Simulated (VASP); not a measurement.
Set up this calculation in VASP 6.6.1, as the native input.

```
Task                   : single point
Functional             : PBE
Potentials or basis    : VASP PAW PBE potentials, release 64 (Si, C)
Cutoff                 : 520 eV
k mesh                 : 1 × 1 × 1, shifted
Occupations            : fermi-dirac, width 0.01 eV
Spin                   : no spin polarisation
Dipole correction      : no
Further INCAR settings : LREAL = Auto; ALGO = Normal; EDIFF = 1e-06; NBANDS = 88
```

The structure of Si32C (a cell with a defect) lies in POSCAR:

```
Si32C
1.0
   -5.4697269700      5.4697269700      5.4697269700
    5.4697269700     -5.4697269700      5.4697269700
    5.4697269700      5.4697269700     -5.4697269700
Si C
32 1
Direct
   -0.0057923367     -0.0013365384      0.2478906182
   -0.0112433400      0.2392855269     -0.0085568256
   -0.0076586090      0.4911825608      0.7445457556
   -0.0028803997      0.7469159836      0.5025558890
    0.2432247546     -0.0043988484     -0.0073066718
    0.2440699522      0.2456798132      0.7486646998
    0.2444715262      0.4910758827      0.4978070231
    0.2377355409      0.7354853400      0.2390083650
    0.4977684471     -0.0117150272      0.7114063501
    0.4918677870      0.2127863980      0.4772207122
    0.4907978067      0.4940075647      0.2510789858
    0.4909095124      0.7518641282     -0.0057665584
    0.7465590188     -0.0049676154      0.4980178197
    0.7463111088      0.2458591640      0.2389946531
    0.7653733949      0.5252607700      0.0299465587
    0.7460054263      0.7338299557      0.7472403143
   -0.0047922867     -0.0064205216      0.4961156224
   -0.0038361147      0.2468164330      0.2446897272
   -0.0126293324      0.4874263404     -0.0093359322
   -0.0026841376      0.7427051702      0.7490149001
    0.2326424165     -0.0181912188      0.2333261801
    0.2417902223      0.2459855871     -0.0026366033
    0.2440566974      0.4951832175      0.7484502467
    0.2381044807      0.7356793167      0.4889594151
    0.4931784557      0.0039480947     -0.0175329592
    0.5188524977      0.2860757966      0.7931637217
    0.4927032034      0.4810956771      0.5011005147
    0.4940413872      0.7474538533      0.2477480151
    0.7485997971     -0.0179970592      0.7429426592
    0.7505325261      0.2419213075      0.4888312551
    0.7458636459      0.5009857009      0.2604480092
    0.7435264177      0.7544447872      0.0014654296
    0.5740443750      0.1628008134      0.6535335346
```

The input as run:

INCAR

```
SYSTEM = Si32C
  PREC = Accurate
  ENCUT = 520
  EDIFF = 1E-6
  ISMEAR = -1
  SIGMA = 0.01
  LREAL = Auto
  LASPH = .TRUE.
  NELM = 120
  ALGO = Normal
  ISIF = 2
  LWAVE = .FALSE.
  LCHARG = .TRUE.
  GGA = PE
  LELF = .TRUE.
  LVHAR = .TRUE.
  NBANDS = 88
  GGA_COMPAT = .FALSE.
```

KPOINTS

```
Automatic mesh
0
Gamma
  1 1 1
  0.25 0.25 0.25
```

Potentials or basis: VASP PAW PBE potentials, release 64 (Si, C).

Launch:

```sh
$ cat potpaw_PBE.64/Si/POTCAR potpaw_PBE.64/C/POTCAR > POTCAR
$ mpirun -np 1 vasp_std > vasp.out
```

Results of the run:

* Pressure: 1.0 GPa
* Largest force: 0.593 eV/Å
* Band gap on the k mesh: 1.07 eV

Caveat: the k points lie up to 0.81 Å⁻¹ apart, too coarse for converged energies, forces and pressures.

Wall time 3.8 min on 1 thread of Intel Xeon 8481C, on a shared host, peak memory 0.65 GiB.
